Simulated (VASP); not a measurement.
# Hf6HO12 in VASP: single point with PBE+D3(BJ)

Aim: the single point of Hf6HO12 with PBE+D3(BJ).

Everything below comes from runs of VASP 6.6.1. Logs are shortened: lines on timing, memory, paths and dates and some standing lists are left out, and cuts for length are marked.

## Step 1: The cell of the first run

The cell holds a slab with vacuum, 38 atoms: a = 7.174 Å, b = 7.174 Å, c = 26.031 Å, α = 90.00°, β = 90.00°, γ = 120.00°.

## Step 2: Single point, PBE+D3(BJ)

File INCAR:

```
ALGO = Normal
DIPOL = 0.5 0.5 0.460
EDIFF = 1E-6
ENCUT = 520
GGA = PE
IDIPOL = 3
ISIF = 2
ISMEAR = 0
IVDW = 12
KPAR = 2
LASPH = T
LCHARG = T
LDIPOL = T
LREAL = Auto
LVACPOTAV = T
LVHAR = T
LWAVE = F
NBANDS = 158
NCORE = 2
NELM = 60
PREC = Accurate
SIGMA = 0.05
```

File KPOINTS:

```
k-points
0
Gamma
  3 3 1
```

File POSCAR:

```
Hf6HO12
1.0
    7.1741418973      0.0000000000      0.0000000000
   -3.5870709486      6.2129891334      0.0000000000
    0.0000000000      0.0000000000     26.0308779128
O Hf H
24 12 2
Direct
    0.5000000000      0.5000000000      0.3073273220
    0.5000000000      0.0000000000      0.3073273220
    0.0000000000      0.5000000000      0.3073273220
    0.0000000000      0.0000000000      0.3073273220
    0.6666666667      0.3333333333      0.3635841870
    0.6666666667      0.8333333333      0.3635841870
    0.1666666667      0.3333333333      0.3635841870
    0.1666666667      0.8333333333      0.3635841870
    0.8333333333      0.6666666667      0.4198410519
    0.8333333333      0.1666666667      0.4198410519
    0.3333333333      0.6666666667      0.4198410519
    0.3333333333      0.1666666667      0.4198410519
    0.0002858110      0.5002242975      0.4762249715
    0.0004946254      0.0000937748      0.4762103342
    0.4998126293      0.4998342709      0.4763223067
    0.4995078010     -0.0000724737      0.4762965394
    0.1660166660      0.8327629673      0.5307419126
    0.1657499676      0.3330220593      0.5305606356
    0.6674320046      0.8341520773      0.5303471222
    0.6675797191      0.3335416479      0.5305059741
    0.3347442951      0.6667864062      0.5891637577
    0.3338164867      0.1671508284      0.5892450956
    0.8317763282      0.6664875120      0.5894139384
    0.8330030660      0.1663567945      0.5895451484
    0.3333333333      0.1666666667      0.3354557546
    0.3333333333      0.6666666667      0.3354557546
    0.8333333333      0.1666666667      0.3354557546
    0.8333333333      0.6666666667      0.3354557546
    0.6666721662      0.3333557702      0.4477018855
    0.6666786911      0.8333609773      0.4476654296
    0.1667058294      0.3333527092      0.4476693015
    0.1666610752      0.8333147893      0.4477232989
    0.0000716915      0.4996687968      0.5588148417
   -0.0000564943      0.0002013125      0.5587397300
    0.5001940115      0.5003346799      0.5588192224
    0.5001089394      0.0000532440      0.5588269003
    0.1104176327      0.6849598878      0.6916433503
    0.0143397414      0.6826496057      0.6792300596
```

Potentials or basis: VASP PAW PBE potentials, release 64 (O, Hf_pv, H).

The run is started by

```console
> cat potpaw_PBE.64/O/POTCAR potpaw_PBE.64/Hf_pv/POTCAR potpaw_PBE.64/H/POTCAR > POTCAR
> mpirun -np 4 vasp_std > vasp.out
```

OUTCAR:

```text
EDIFF = 1E-6
   ENCUT = 520
   GGA = PE
   ISIF = 2
   ISMEAR = 0
   IVDW = 12
   LASPH = T
   LREAL = Auto
   NELM = 60
   PREC = Accurate
 IVDW          = 12

 ion  position               nearest neighbor table
   1  0.500  0.500  0.307-  25 2.20  28 2.20  26 2.20
   2  0.500  0.000  0.307-  26 2.20  27 2.20  25 2.20
   3  0.000  0.500  0.307-  27 2.20  26 2.20  28 2.20
   4  0.000  0.000  0.307-  28 2.20  25 2.20  27 2.20
   5  0.667  0.333  0.364-  29 2.19  27 2.20  28 2.20  25 2.20
   6  0.667  0.833  0.364-  30 2.19  28 2.20  27 2.20  26 2.20
   7  0.167  0.333  0.364-  31 2.19  25 2.20  26 2.20  27 2.20
   8  0.167  0.833  0.364-  32 2.19  26 2.20  25 2.20  28 2.20
   9  0.833  0.667  0.420-  30 2.19  29 2.19  32 2.19  28 2.20
  10  0.833  0.167  0.420-  30 2.19  31 2.19  29 2.19  27 2.20
[... 23 lines left out ...]
                            36 3.56  33 3.56  35 3.56  28 3.58  25 3.58  27 3.58  31 3.59  32 3.59
  30  0.667  0.833  0.448-  19 2.15   6 2.19  10 2.19  11 2.19   9 2.19  15 2.20  14 2.20  16 2.20
                            34 3.56  35 3.56  36 3.56  27 3.58  26 3.58  28 3.58  31 3.59  32 3.59
  31  0.167  0.333  0.448-  18 2.16   7 2.19  12 2.19  11 2.19  10 2.19  14 2.20  15 2.20  13 2.20
                            34 3.56  33 3.56  35 3.56  25 3.58  26 3.58  27 3.58  29 3.59  32 3.59
  32  0.167  0.833  0.448-  17 2.16   8 2.19  11 2.19   9 2.19  12 2.19  14 2.20  16 2.20  13 2.20
                            34 3.56  36 3.56  33 3.56  26 3.58  28 3.58  25 3.58  29 3.59  31 3.59
  33  0.000  0.500  0.559-  13 2.15  18 2.19  20 2.19  17 2.19  24 2.22  21 2.22  23 2.23  31 3.56
                            29 3.56  32 3.56  34 3.58  36 3.59  35 3.59  36 3.59  35 3.59  34 3.59
  34  1.000  0.000  0.559-  14 2.15  18 2.19  19 2.19  17 2.20  24 2.22  22 2.22  23 2.22  31 3.56
                            30 3.56  32 3.56  33 3.58  36 3.59  35 3.59  35 3.59  36 3.59  33 3.59
  35  0.500  0.500  0.559-  15 2.15  19 2.20  20 2.20  18 2.20  21 2.21  23 2.21  22 2.22  30 3.56
                            29 3.56  31 3.56  36 3.59  33 3.59  34 3.59  34 3.59  33 3.59  36 3.59
  36  0.500  0.000  0.559-  16 2.15  19 2.20  20 2.20  17 2.20  21 2.22  24 2.22  22 2.22  29 3.56
                            32 3.56  30 3.56  34 3.59  35 3.59  33 3.59  33 3.59  35 3.59  34 3.59
  37  0.110  0.685  0.692-  38 0.75
  38  0.014  0.683  0.679-  37 0.75

  LATTYP: Found a hexagonal cell.
 ALAT       =     7.1741418973
 C/A-ratio  =     3.6284308682

  Lattice vectors:

 A1 = (   7.1741418973,   0.0000000000,   0.0000000000)
 A2 = (  -3.5870709486,   6.2129891334,   0.0000000000)
 A3 = (   0.0000000000,   0.0000000000,  26.0308779128)

Analysis of symmetry for initial positions (statically):
=====================================================================
 Subroutine PRICEL returns:
 Original cell was already a primitive cell.

 Routine SETGRP: Setting up the symmetry group for a
 hexagonal supercell.
[... 188 lines left out ...]
   IALGO  =     38    algorithm
   IMIX   =      4    mixing-type and parameters
     AMIX     =   0.40;   BMIX     =  1.00
     AMIX_MAG =   1.60;   BMIX_MAG =  1.00
  volume/ion in A,a.u.               =      30.53       206.05
  Fermi-wavevector in a.u.,A,eV,Ry     =   1.001957  1.893423 13.659121  1.003917
  Thomas-Fermi vector in A             =   2.134412
   LORBIT       =      0    0 simple, 1 ext, 2 COOP (PROOUT), +10 PAW based schemes
   GGA     = PE    functional components
   LHFCALC =     F    Hartree Fock is set to
   AEXX    =    0.0000 exact exchange contribution
   IVDW    =    12    specifies the selected vdW correction
   LEPSILON=     F    determine dielectric tensor
   LRPA    =     F    only Hartree local field effects (RPA)
 non-spin polarized calculation
 Gauss-broadening in eV      SIGMA  =   0.05
  energy-cutoff  :      520.00
  volume of cell :     1160.27
 maximum number of plane-waves:     31245
 NGX is ok and might be reduce to    54
   NGX = 27   NGY = 27   NGZ = 97

 dipolmoment           0.000000      0.000000     -0.000100 electrons x Angstroem

 number of electron     266.0000009 magnetization

 dipolmoment           0.000000      0.000000      0.136500 electrons x Angstroem

 Free energy of the ion-electron system (eV)
  ---------------------------------------------------
  ext. energy  EPLUGINS =         0.00000000
  ---------------------------------------------------
  free energy    TOTEN  =      -364.75359314 eV

  energy without entropy =     -364.75359314  energy(sigma->0) =     -364.75359314

 E-fermi :  -2.6841     XC(G=0):  -4.7094

 val. band max:       -2.9915645090   @ k =   0.0000   0.0000   0.0000
 cond. band min:       1.1667807214   @ k =   0.0000   0.0000   0.0000
 fundamental gap:      4.1583452304
 Fermi energy:        -2.6840842635

 k-point     1 :       0.0000    0.0000    0.0000
  band No.  band energies     occupation
      1     -33.0774      2.00000
      2     -33.0771      2.00000
      3     -33.0767      2.00000
      4     -33.0525      2.00000
      5     -32.9860      2.00000
      6     -32.9857      2.00000
[... 729 lines left out ...]
    144       1.8133      0.00000
    145       1.9581      0.00000
 [bands above 145 left out]

------------------------ aborting loop because EDIFF is reached ----------------------------------------

 Edisp (eV)   -6.43354

 E8    (eV) :    -2.8709

  FORCE on cell =-STRESS in cart. coord.  units (eV):
  Direction    XX          YY          ZZ          XY          YZ          ZX
  --------------------------------------------------------------------------------------
  -------------------------------------------------------------------------------------
  Total     -37.97978   -38.06505    -8.30053    -0.02239    -0.04413    -0.02986
  in kB     -52.44495   -52.56269   -11.46191    -0.03092    -0.06094    -0.04124
  external pressure =      -38.82 kB  Pullay stress =        0.00 kB

 VOLUME and BASIS-vectors are now :
 -----------------------------------------------------------------------------
  energy-cutoff  :      520.00
  volume of cell :     1160.27
      direct lattice vectors                 reciprocal lattice vectors
     7.174141897  0.000000000  0.000000000     0.139389493  0.080476561  0.000000000
    -3.587070949  6.212989133  0.000000000     0.000000000  0.160953122  0.000000000
     0.000000000  0.000000000 26.030877913     0.000000000  0.000000000  0.038415915

 POSITION                                       TOTAL-FORCE (eV/Angst)
 -----------------------------------------------------------------------------------
      1.79354      3.10649      8.00000        -0.000846      0.000146     -0.590834
      3.58707      0.00000      8.00000         0.000509     -0.000268     -0.591254
     -1.79354      3.10649      8.00000         0.000773     -0.000478     -0.591630
      0.00000      0.00000      8.00000        -0.000576      0.000665     -0.591315
      3.58707      2.07100      9.46442         0.003707      0.000661      0.233455
      1.79354      5.17749      9.46442         0.000959      0.002389      0.225420
[... 30 lines left out ...]
     -1.66485      4.25565     18.00408        -0.060058     -0.010164     -0.033473
     -2.34584      4.24129     17.68095         0.060293      0.001614      0.036628
 -----------------------------------------------------------------------------------
    total drift:                                0.001667      0.000100      0.008900

  FREE ENERGIE OF THE ION-ELECTRON SYSTEM (eV)
  ---------------------------------------------------
  free  energy   TOTEN  =      -371.1871367088 eV

  energy  without entropy=     -371.1871367088  energy(sigma->0) =     -371.18713671

 vacuum level on the upper side and lower side of the slab         3.923         3.369
```

OSZICAR:

```text
N       E                     dE             d eps       ncg     rms          rms(c)
DAV:   1     0.233752266453E+04    0.23375E+04   -0.13702E+05  1836   0.146E+03
DAV:   2    -0.150957660968E+03   -0.24885E+04   -0.24346E+04  2058   0.391E+02
DAV:   3    -0.429572715385E+03   -0.27862E+03   -0.27695E+03  1752   0.123E+02
[... 21 lines left out ...]
DAV:  25    -0.364753573629E+03   -0.89784E-05   -0.18508E-07  1216   0.951E-04    0.189E-03
DAV:  26    -0.364753585860E+03   -0.12231E-04   -0.41500E-07  1280   0.983E-04    0.758E-04
DAV:  27    -0.364753589116E+03   -0.32559E-05   -0.82180E-08  1216   0.550E-04    0.299E-04
DAV:  28    -0.364753592387E+03   -0.32712E-05   -0.10881E-07  1192   0.567E-04    0.541E-04
DAV:  29    -0.364753593140E+03   -0.75328E-06   -0.35625E-08  1160   0.381E-04
   1 F= -.37118714E+03 E0= -.37118714E+03  d E =-.118744E-18
```

stdout:

```text
POSCAR found type information on POSCAR O HfH
 POSCAR found :  3 types and      38 ions
 scaLAPACK will be used
 LDA part: xc-table for (Slater+PW92), standard interpolation
 POSCAR, INCAR and KPOINTS ok, starting setup
 FFT: planning ... GRIDC
 FFT: planning ... GRID_SOFT
 FFT: planning ... GRID
 WAVECAR not read
 entering main loop
 -----------------------------------------------------------------------------
|                                                                             |
|           W    W    AA    RRRRR   N    N  II  N    N   GGGG   !!!           |
|           W    W   A  A   R    R  NN   N  II  NN   N  G    G  !!!           |
|           W    W  A    A  R    R  N N  N  II  N N  N  G       !!!           |
|           W WW W  AAAAAA  RRRRR   N  N N  II  N  N N  G  GGG   !            |
|           WW  WW  A    A  R   R   N   NN  II  N   NN  G    G                |
|           W    W  A    A  R    R  N    N  II  N    N   GGGG   !!!           |
|                                                                             |
|     Did not find any points to average over, which means that no vacuum     |
|     field-free region was found. Please increase the size of  your cell     |
|     in the dimension of the dipole correction to obtain accurate            |
|     workfunction values.                                                    |
|                                                                             |
 -----------------------------------------------------------------------------
```

It took 26 min on 4 MPI ranks of Oxide Virtual Turin-like, shared host; peak memory 0.81 GiB.

What came out:

- Free energy: -371.1871 eV
- Largest force: 1.049 eV/Å
- Band gap on the k mesh: 4.16 eV
- Dispersion energy per atom: -0.169 eV

Forces in eV/Å, atoms in the order of the input:
```
O   -0.001  0.000 -0.591
O    0.001  0.000 -0.591
O    0.001  0.000 -0.592
O   -0.001  0.001 -0.591
O    0.004  0.001  0.233
O    0.001  0.002  0.225
O   -0.004  0.000  0.237
O   -0.001 -0.002  0.246
O   -0.018 -0.006 -0.442
O   -0.009 -0.010 -0.430
O    0.020  0.005 -0.455
O    0.010  0.015 -0.466
O    0.002  0.003  0.005
O    0.005  0.001  0.002
O   -0.003 -0.002  0.007
O   -0.004 -0.001  0.005
O    0.001 -0.002  0.003
O   -0.004  0.001  0.000
O   -0.004  0.006 -0.009
O    0.005 -0.005 -0.006
O    0.002 -0.001 -0.101
O   -0.001  0.000 -0.105
O   -0.004  0.001 -0.101
O    0.000  0.001 -0.101
Hf   0.003 -0.001  1.049
Hf  -0.001  0.003  1.044
Hf  -0.003  0.000  1.040
Hf   0.001 -0.001  1.044
Hf   0.000  0.000  0.017
Hf   0.001  0.000  0.018
Hf   0.000 -0.001  0.012
Hf  -0.001  0.000  0.013
Hf  -0.010 -0.010 -0.165
Hf  -0.014 -0.007 -0.161
Hf   0.013  0.013 -0.142
Hf   0.013  0.007 -0.157
H   -0.060 -0.010 -0.033
H    0.060  0.002  0.037
```

Levels at points of the mesh, in eV from the valence-band top:
| k point | band 130 | band 131 | band 132 | band 133 | band 134 | band 135 | band 136 | band 137 |
| --- | --- | --- | --- | --- | --- | --- | --- | --- |
| (0.00, 0.00, 0.00) | -0.34 | -0.03 | -0.02 | 0.00 | 4.16 | 4.16 | 4.18 | 4.18 |

Caveat: spin-orbit coupling is left out, which moves the levels of the heavy elements.
